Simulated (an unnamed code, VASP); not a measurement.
## WS2 in VASP and in the unnamed code

File INCAR:

```
PREC = Accurate ; ENCUT = 520
EDIFF = 1E-6 ; ISMEAR = -1
SIGMA = 0.02 ; LREAL = F
LASPH = T ; NELM = 80
ALGO = Normal ; ISIF = 2
LWAVE = F ; LCHARG = T
GGA = PE ; LELF = T
LVHAR = T ; NBANDS = 35
```

The input KPOINTS:

```
regular mesh
0
Gamma
  12 12 2
```

File POSCAR:

```
WS2
1.0
    3.2967441451      0.0000000000      0.0000000000
   -1.6483720725      2.8550641795      0.0000000000
    0.0000000000      0.0000000000     12.9907133746
W S
2 4
Direct
    0.3333333333      0.6666666667      0.2500000000
    0.6666666667      0.3333333333      0.7500000000
    0.6666666667      0.3333333333      0.3674047380
    0.6666666667      0.3333333333      0.1325952620
    0.3333333333      0.6666666667      0.8674047380
    0.3333333333      0.6666666667      0.6325952620
```

Input for the unnamed code:

```yaml
crystal:
  lattice:
    - [3.2967441451, 0.0, 0.0]
    - [-1.6483720725, 2.8550641795, 0.0]
    - [0.0, 0.0, 12.9907133746]
  atoms:
    - { symbol: W, position: [0.3333333333, 0.6666666667, 0.25] }
    - { symbol: W, position: [0.6666666667, 0.3333333333, 0.75] }
    - { symbol: S, position: [0.6666666667, 0.3333333333, 0.367404738] }
    - { symbol: S, position: [0.6666666667, 0.3333333333, 0.132595262] }
    - { symbol: S, position: [0.3333333333, 0.6666666667, 0.867404738] }
    - { symbol: S, position: [0.3333333333, 0.6666666667, 0.632595262] }
kpoints:
  mp_grid: { grid: [12, 12, 2] }
  band_path:
    path:
      - [0.0, 0.0, 0.0]
      - [0.5, 0.0, 0.0]
      - [0.3333333333, 0.3333333333, 0.0]
      - [0.0, 0.0, 0.5]
      - [0.5, 0.0, 0.5]
      - [0.3333333333, 0.3333333333, 0.5]
    npoints: 1
hamiltonian:
  xc: pbe
scf:
  occupations: { method: fermi_dirac, width: 0.02 }
  n_extra_bands: 5
output:
  forces: true
  stress: true
  eigenvalues: true
```

Change from the starting cell: hydrostatic strain +4.0%.

Alike in both runs: task single point; functional PBE; k mesh 12 × 12 × 2; occupations fermi-dirac, width 0.02 eV; no spin polarisation.

|  | VASP | unnamed code |
| --- | --- | --- |
| version | VASP 6.6.1 | unnamed code |
| potentials or method | VASP PAW PBE potentials, release 64 (W_sv, S) | plane waves, PAW |
| plane-wave cutoff (eV) | 520 | 420 |
| valence electrons in the cell | 52 | 52 |

```csv
,VASP,unnamed code,unnamed code less VASP
pressure (GPa),-4.4,-4.4,+0.04
"traceless stress, the component that is largest in VASP (GPa)",6.30,6.30,-0.001
rms of the force components (eV/Å),0.071,0.071,-0.0005
```

Atom by atom the forces differ by 0.001 eV/Å (rms over components).

Spin-orbit coupling is off throughout.

Cost of the runs:

|  | VASP | unnamed code |
| --- | --- | --- |
| wall time | not given | 3.1 s |
| run on | 1 core | 2 threads |
| processor | Intel Xeon 6975P-C (Granite Rapids) | AMD EPYC 7R13 (Zen 3) |
| launch command | `mpirun -np 1 vasp_std > vasp.out` | `dft run input.yaml --threads 2 --pin off --max-ram 29491MiB --backend cpu --events-out ev --progress --plain --runs-dir out` |

Each run was timed once on a host shared with other jobs, which can slow it. A run may also have computed things that aren't shown. The unnamed code was a development build.
